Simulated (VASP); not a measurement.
# Cu in VASP: single point with PBEsol+D4

Aim: the single point of Cu with PBEsol+D4.

All numbers are computed with VASP 6.6.1; they aren't measurements. Logs are shortened: lines on timing, memory, paths and dates and some standing lists are left out, and cuts for length are marked.

### Step 1. The cell of the first run

The cell holds a slab with vacuum, 4 atoms: a = 2.457 Å, b = 2.457 Å, c = 23.021 Å, α = 90.00°, β = 90.00°, γ = 120.00°.

### Step 2. Single point, PBEsol+D4

Input file INCAR:

```
SYSTEM = Cu
ALGO = Normal
DIPOL = 0.5 0.5 0.437
EDIFF = 1E-6
ENCUT = 520
GGA = PS
GGA_COMPAT = .False.
IDIPOL = 3
ISIF = 2
ISMEAR = 1
IVDW = 13
LASPH = .True.
LCHARG = .True.
LDIPOL = .True.
LELF = .True.
LREAL = .False.
LVACPOTAV = .True.
LVHAR = .True.
LWAVE = .False.
NBANDS = 30
NELM = 120
NELMDL = -8
PREC = Accurate
SIGMA = 0.1
```

Input file KPOINTS:

```
k-points
0
Gamma
  15 15 1
  0 0 0
```

Input file POSCAR:

```
Cu
1.0
    2.4568680386      0.0000000000      0.0000000000
   -1.2284340193      2.1277101352      0.0000000000
    0.0000000000      0.0000000000     23.0206405349
Cu
4
Direct
    0.0000000000      0.0000000000      0.3034449922
    0.6666666667      0.3333333333      0.3926594743
    0.3333333333      0.6666666667      0.4823093828
    1.0000000000      1.0000000000      0.5715349400
```

Potentials or basis: VASP PAW PBE potentials, release 64 (Cu).

Run with:

```sh
$ cat potpaw_PBE.64/Cu/POTCAR > POTCAR
$ mpirun -np 1 vasp_std > vasp.out
```

OUTCAR:

```text
SYSTEM = Cu
   EDIFF = 1E-6
   ENCUT = 520
   GGA = PS
   ISIF = 2
   ISMEAR = 1
   IVDW = 13
   LASPH = .True.
   LREAL = .False.
   NELM = 120
   NELMDL = -8
   PREC = Accurate

 ion  position               nearest neighbor table
   1  0.000  0.000  0.303-   2 2.50   2 2.50   2 2.50
   2  0.667  0.333  0.393-   1 2.50   1 2.50   1 2.50   3 2.50   3 2.50   3 2.50
   3  0.333  0.667  0.482-   4 2.50   4 2.50   4 2.50   2 2.50   2 2.50   2 2.50
   4  0.000  0.000  0.572-   3 2.50   3 2.50   3 2.50

  LATTYP: Found a hexagonal cell.
 ALAT       =     2.4568680386
 C/A-ratio  =     9.3699133096

  Lattice vectors:

 A1 = (   2.4568680386,   0.0000000000,   0.0000000000)
 A2 = (  -1.2284340193,   2.1277101352,   0.0000000000)
 A3 = (   0.0000000000,   0.0000000000,  23.0206405349)

Analysis of symmetry for initial positions (statically):
=====================================================================
 Subroutine PRICEL returns:
 Original cell was already a primitive cell.

 Routine SETGRP: Setting up the symmetry group for a
 hexagonal supercell.

 Subroutine GETGRP returns: Found  6 space group operations
 (whereof  6 operations were pure point group operations)
 out of a pool of 24 trial point group operations.

The static configuration has the point symmetry C_3v.

Analysis of symmetry for dynamics (positions and initial velocities):
=====================================================================
 Subroutine PRICEL returns:
 Original cell was already a primitive cell.

 Routine SETGRP: Setting up the symmetry group for a
 hexagonal supercell.

 Subroutine GETGRP returns: Found  6 space group operations
 (whereof  6 operations were pure point group operations)
 out of a pool of 24 trial point group operations.

The dynamic configuration has the point symmetry C_3v.

 Subroutine INISYM returns: Found  6 space group operations
 (whereof  6 operations are pure point group operations),
 and found     1 'primitive' translations

----------------------------------------------------------------------------------------

                                     Primitive cell

  volume of cell :     120.3405

  direct lattice vectors                    reciprocal lattice vectors
     2.456868039  0.000000000  0.000000000     0.407022267  0.234994416  0.000000000
    -1.228434019  2.127710135  0.000000000     0.000000000  0.469988831  0.000000000
     0.000000000  0.000000000 23.020640535     0.000000000  0.000000000  0.043439278

  length of vectors
     2.456868039  2.456868039 23.020640535     0.469988831  0.469988831  0.043439278

  position of ions in fractional coordinates (direct lattice)
     0.000000000  0.000000000  0.303444992
     0.666666667  0.333333333  0.392659474
     0.333333333  0.666666667  0.482309383
     0.000000000  0.000000000  0.571534940

  ion indices of the primitive-cell ions
   primitive index   ion index
                 1           1
                 2           2
                 3           3
                 4           4

----------------------------------------------------------------------------------------

 KPOINTS: k-points

Automatic generation of k-mesh.
 Grid dimensions read from file:
 generate k-points for:   15   15    1

 Generating k-lattice:

  Cartesian coordinates                     Fractional coordinates (reciprocal lattice)
     0.027134818  0.015666294  0.000000000     0.066666667  0.000000000  0.000000000
     0.000000000  0.031332589  0.000000000     0.000000000  0.066666667  0.000000000
     0.000000000  0.000000000  0.043439278     0.000000000  0.000000000  1.000000000

  Length of vectors
     0.031332589  0.031332589  0.043439278

  Shift w.r.t. Gamma in fractional coordinates (k-lattice)
     0.000000000  0.000000000  0.000000000

 Subroutine IBZKPT returns following result:
 ===========================================

 Found     27 irreducible k-points:

 Following reciprocal coordinates:
            Coordinates               Weight
  0.000000  0.000000  0.000000      1.000000
  0.066667  0.000000  0.000000      6.000000
  0.133333  0.000000  0.000000      6.000000
  0.200000  0.000000  0.000000      6.000000
  0.266667  0.000000  0.000000      6.000000
  0.333333  0.000000  0.000000      6.000000
[... 16 lines left out ...]
  0.333333  0.200000  0.000000     12.000000
  0.400000  0.200000  0.000000      6.000000
 [... further k-points ...]
   k-points           NKPTS =     27   k-points in BZ     NKDIM =     27   number of bands    NBANDS=     30
   number of dos      NEDOS =    301   number of ions     NIONS =      4
   total plane-waves  NPLWV =  58320
   dimension x,y,z NGX =    18 NGY =   18 NGZ =  180
   dimension x,y,z NGXF=    36 NGYF=   36 NGZF=  360
   ions per type =               4
   NGX,Y,Z   is equivalent  to a cutoff of  12.18, 12.18, 13.00 a.u.
   NGXF,Y,Z  is equivalent  to a cutoff of  24.36, 24.36, 26.00 a.u.
 SYSTEM =  Cu
   PREC   = accura    normal or accurate (medium, high low for compatibility)
   ISTART =      0    job   : 0-new  1-cont  2-samecut
   ICHARG =      2    charge: 1-file 2-atom 10-const
   ISPIN  =      1    spin polarized calculation?
   LNONCOLLINEAR =      F non collinear calculations
   LSORBIT =      F    spin-orbit coupling
   LASPH  =      T    aspherical Exc in radial PAW
   ENCUT  =  520.0 eV  38.22 Ry    6.18 a.u.   4.57  4.57 42.80*2*pi/ulx,y,z
   NELM   =    120;   NELMIN=  2; NELMDL= -8     # of ELM steps
   EDIFF  = 0.1E-05   stopping-criterion for ELM
   LREAL  =      F    real-space projection
[... 7 lines left out ...]
   TEBEG  =    0.0;   TEEND  =   0.0 temperature during run
   PSTRESS=    0.0 pullay stress
   NELECT =      44.0000    total number of electrons
   NUPDOWN=      -1.0000    fix difference up-down
   EMIN   =  10.00;   EMAX   =-10.00  energy-range for DOS
   EFERMI =   0.00;   METHOD = LEGACY
   ISMEAR =     1;   SIGMA  =   0.10  broadening in eV -4-tet -1-fermi 0-gaus
   EFERMI_NEDOS =   21; number of points for ismear=-14 and -15
   IALGO  =     38    algorithm
   IMIX   =      4    mixing-type and parameters
     AMIX     =   0.40;   BMIX     =  1.00
     AMIX_MAG =   1.60;   BMIX_MAG =  1.00
  volume/ion in A,a.u.               =      30.09       203.02
  Fermi-wavevector in a.u.,A,eV,Ry     =   1.170636  2.212181 18.645265  1.370388
  Thomas-Fermi vector in A             =   2.307091
   LORBIT       =      0    0 simple, 1 ext, 2 COOP (PROOUT), +10 PAW based schemes
   GGA     = PS    functional components
   LHFCALC =     F    Hartree Fock is set to
   AEXX    =    0.0000 exact exchange contribution
   IVDW    =    13    specifies the selected vdW correction
   LEPSILON=     F    determine dielectric tensor
   LRPA    =     F    only Hartree local field effects (RPA)
 non-spin polarized calculation
 Methfessel and Paxton  Order N= 1 SIGMA  =   0.10
  energy-cutoff  :      520.00
  volume of cell :      120.34
 maximum number of plane-waves:      3288
   NGX =  9   NGY =  9   NGZ = 85

 dipolmoment           0.000000      0.000000     -0.000003 electrons x Angstroem

 number of electron      43.9999997 magnetization

 dipolmoment           0.000000      0.000000      0.000002 electrons x Angstroem

 Free energy of the ion-electron system (eV)
  ---------------------------------------------------
  ext. energy  EPLUGINS =         0.00000000
  ---------------------------------------------------
  free energy    TOTEN  =       -16.10110387 eV

  energy without entropy =      -16.09915319  energy(sigma->0) =      -16.10045364

 E-fermi :  -0.0965     XC(G=0):  -5.6280

 val. band max:       -0.1086272863   @ k =   0.2667   0.2000   0.0000
 cond. band min:      -0.0430655433   @ k =   0.4667   0.0667   0.0000
 fundamental gap:      0.0655617430
 Fermi energy:        -0.0964511239

 k-point     1 :       0.0000    0.0000    0.0000
  band No.  band energies     occupation
      1      -9.7699      2.00000
      2      -8.4063      2.00000
      3      -6.6870      2.00000
      4      -5.8605      2.00000
      5      -3.6499      2.00000
      6      -3.5204      2.00000
[... 22 lines left out ...]
     29       5.8718      0.00000
     30       7.6115      0.00000

 k-point     2 :       0.0667    0.0000    0.0000
  band No.  band energies     occupation
      1      -9.6151      2.00000
      2      -8.2582      2.00000
      3      -6.5500      2.00000
      4      -5.7466      2.00000
      5      -3.6794      2.00000
      6      -3.5871      2.00000
[... 22 lines left out ...]
     29       5.9954      0.00000
     30       7.7530      0.00000

 k-point     3 :       0.1333    0.0000    0.0000
  band No.  band energies     occupation
      1      -9.1592      2.00000
      2      -7.8272      2.00000
      3      -6.1627      2.00000
      4      -5.4310      2.00000
      5      -3.8338      2.00000
      6      -3.7120      2.00000
[... 22 lines left out ...]
     29       6.3746      0.00000
     30       8.1797      0.00000

 k-point     4 :       0.2000    0.0000    0.0000
  band No.  band energies     occupation
      1      -8.4321      2.00000
      2      -7.1628      2.00000
      3      -5.6243      2.00000
      4      -5.0122      2.00000
      5      -4.0811      2.00000
      6      -3.8298      2.00000
[... 22 lines left out ...]
     29       7.0283      0.00000
     30       8.8931      0.00000

 k-point     5 :       0.2667    0.0000    0.0000
  band No.  band energies     occupation
      1      -7.5038      2.00000
      2      -6.3913      2.00000
      3      -5.1887      2.00000
      4      -4.7188      2.00000
      5      -4.3006      2.00000
      6      -3.9381      2.00000
[... 22 lines left out ...]
     29       7.9623      0.00000
     30       9.8503      0.00000
[... 526 lines left out ...]
     29       9.4395      0.00000
     30      10.1465      0.00000

 k-point    22 :       0.2667    0.2000    0.0000
  band No.  band energies     occupation
      1      -5.4435      2.00000
      2      -5.0570      2.00000
      3      -4.7747      2.00000
      4      -4.4713      2.00000
      5      -4.2544      2.00000
      6      -4.0313      2.00000
[... 22 lines left out ...]
     29       9.5631      0.00000
     30      10.1153      0.00000

 k-point    23 :       0.3333    0.2000    0.0000
  band No.  band energies     occupation
      1      -5.0305      2.00000
      2      -4.9494      2.00000
      3      -4.6146      2.00000
      4      -4.5748      2.00000
      5      -4.2803      2.00000
      6      -4.0832      2.00000
[... 22 lines left out ...]
     29       8.8045      0.00000
     30       9.9844      0.00000

 k-point    24 :       0.4000    0.2000    0.0000
  band No.  band energies     occupation
      1      -4.9534      2.00000
      2      -4.9337      2.00000
      3      -4.6120      2.00000
      4      -4.4888      2.00000
      5      -4.3217      2.00000
      6      -4.1092      2.00000
[... 22 lines left out ...]
     29       9.0404      0.00000
     30       9.9398      0.00000

 [... further k-points ...]

------------------------ aborting loop because EDIFF is reached ----------------------------------------

  DFT-D4 for vdW energy calculation

  Edisp (eV):   -1.02291

  FORCE on cell =-STRESS in cart. coord.  units (eV):
  Direction    XX          YY          ZZ          XY          YZ          ZX
  --------------------------------------------------------------------------------------
  -------------------------------------------------------------------------------------
  Total       0.68051     0.68051     0.15250     0.00000    -0.00000    -0.00000
  in kB       9.06010     9.06010     2.03036     0.00000    -0.00000    -0.00000
  external pressure =        6.72 kB  Pullay stress =        0.00 kB

 VOLUME and BASIS-vectors are now :
 -----------------------------------------------------------------------------
  energy-cutoff  :      520.00
  volume of cell :      120.34
      direct lattice vectors                 reciprocal lattice vectors
     2.456868039  0.000000000  0.000000000     0.407022267  0.234994416  0.000000000
    -1.228434019  2.127710135  0.000000000     0.000000000  0.469988831  0.000000000
     0.000000000  0.000000000 23.020640535     0.000000000  0.000000000  0.043439278

 POSITION                                       TOTAL-FORCE (eV/Angst)
 -----------------------------------------------------------------------------------
      0.00000      0.00000      6.98550        -0.000000     -0.000000     -0.025819
      1.22843      0.70924      9.03927        -0.000000      0.000000     -0.000709
     -0.00000      1.41847     11.10307         0.000000      0.000000      0.001979
      0.00000      0.00000     13.15710         0.000000      0.000000      0.024549
 -----------------------------------------------------------------------------------
    total drift:                               -0.000000     -0.000000      0.000193

  FREE ENERGIE OF THE ION-ELECTRON SYSTEM (eV)
  ---------------------------------------------------
  free  energy   TOTEN  =       -17.1240115114 eV

  energy  without entropy=      -17.1220608369  energy(sigma->0) =      -17.12336129

 vacuum level on the upper side and lower side of the slab         4.929         4.929
```

Run time: 4.3 min. Hardware: 1 thread of Intel Xeon (Emerald Rapids), shared host; peak memory 0.26 GiB.

Results:

| Quantity | Value |
| --- | --- |
| Free energy | -17.1240 eV |
| Largest force | 0.026 eV/Å |
| Band gap on the k mesh | zero (bands 22 and 23 overlap by 5.77 eV) |
| Dispersion energy per atom | -0.256 eV |

Forces on the atoms (eV/Å):
```
Cu   0.000  0.000 -0.026
Cu   0.000  0.000 -0.001
Cu   0.000  0.000  0.002
Cu   0.000  0.000  0.025
```

Caveat: the PAW data sets were made with another functional, which shifts forces and pressure a little.

The gap in the log of VASP goes by the Fermi energy; the results here count the filled bands.